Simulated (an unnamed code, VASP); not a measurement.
## Two plane-wave programs on Rb3Mg

```
Rb Mg
1.0
    -3.28365    3.28365    6.29568
     3.28365   -3.28365    6.29568
     3.28365    3.28365   -6.29568
Rb Mg
3 1
Direct
  0.50000 0.50000 0.00000
  0.75000 0.25000 0.50000
  0.25000 0.75000 0.50000
  0.00000 0.00000 0.00000
```

Alike in both runs: task single point; functional PBE; k mesh 5 × 5 × 5; occupations fermi-dirac, width 0.1 eV; no spin polarisation.

|  | VASP | unnamed code |
| --- | --- | --- |
| version | VASP 6.6.1 | unnamed code |
| potentials or method | VASP PAW PBE potentials, release 64 (Rb_sv, Mg), cutoff 520 eV | plane waves, PAW |
| valence electrons in the cell | 29 | 37 |

|  | VASP | unnamed code | unnamed code less VASP |
| --- | --- | --- | --- |
| pressure (GPa) | -0.2 | -0.2 | 0.00 |

VASP's potentials hold 29 valence electrons a cell and the unnamed code's 37, so a difference there can come from the potentials and not from the codes.
